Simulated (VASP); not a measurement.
Write the native input for VASP 6.6.1 that does the following.

```yaml
Task: relaxation of cell and atoms
Functional: PBE
Potentials_or_basis: VASP PAW PBE potentials, release 64 (Yb, Sb)
Cutoff: 690 eV
k_mesh: 4 × 4 × 4
Occupations: gaussian, width 0.1 eV
Spin: no spin polarisation
Dipole_correction: no
Second_try: crashed
Further_INCAR_settings: ALGO = All; EDIFF = 1e-07; IBRION = 2; EDIFFG = -0.04; NSW = 90; ISIF = 3
```

The structure of YbSb3 lies in POSCAR:

```
YbSb3
1.0
    0.0000000000      3.9520081800      3.9520081800
    3.9520081800      0.0000000000      3.9520081800
    3.9520081800      3.9520081800      0.0000000000
Yb Sb
1 3
Direct
    0.5000000000      0.5000000000      0.5000000000
    0.2500000000      0.2500000000      0.2500000000
    0.7500000000      0.7500000000      0.7500000000
    0.0000000000      0.0000000000      0.0000000000
```

The cell was generated, and may not be a known phase.

The input as run:

INCAR

```
SYSTEM = YbSb3
ALGO = All
EDIFF = 1E-7
EDIFFG = -0.04
ENCUT = 690
GGA = PE
GGA_COMPAT = .False.
IBRION = 2
ISEARCH = 1
ISIF = 3
ISMEAR = 0
KPAR = 4
LASPH = .True.
LCHARG = .False.
LMAXMIX = 6
LREAL = .False.
LWAVE = .False.
NELM = 300
NELMIN = 4
NSW = 90
PREC = Accurate
SIGMA = 0.1
```

KPOINTS

```
k-points
0
Gamma
  4 4 4
  0 0 0
```

Potentials or basis: VASP PAW PBE potentials, release 64 (Yb, Sb).

Command:

```bash
$ cat potpaw_PBE.64/Yb/POTCAR potpaw_PBE.64/Sb/POTCAR > POTCAR
$ mpirun -np 4 vasp_std > vasp.out
```

It gave:

The relaxed volume is 27.97 Å³/atom. The relaxed cell is a = 5.409 Å, b = 5.409 Å, c = 5.409 Å, α = 60.00°, β = 60.00°, γ = 60.00° and the space group after relaxing (to 0.1 Å) is Fm-3m (No. 225). The energy gained by relaxing is 41.3 meV/atom. The ionic steps are 3, the pressure after relaxing is 0.0 GPa and the band gap on the k mesh is zero (an odd number of electrons rules out a gap without spin polarisation).

Caveat: spin-orbit coupling is left out, which moves the levels of the heavy elements; an odd number of electrons without spin polarisation forces a metal; a magnetic or distorted state may lie lower.

Run time: 11 min on 4 MPI ranks on Intel(R) Xeon(R) Platinum 8259CL CPU @ 2.50GHz (Skylake/Cascade Lake) (shared host), peak memory 0.37 GiB a rank.
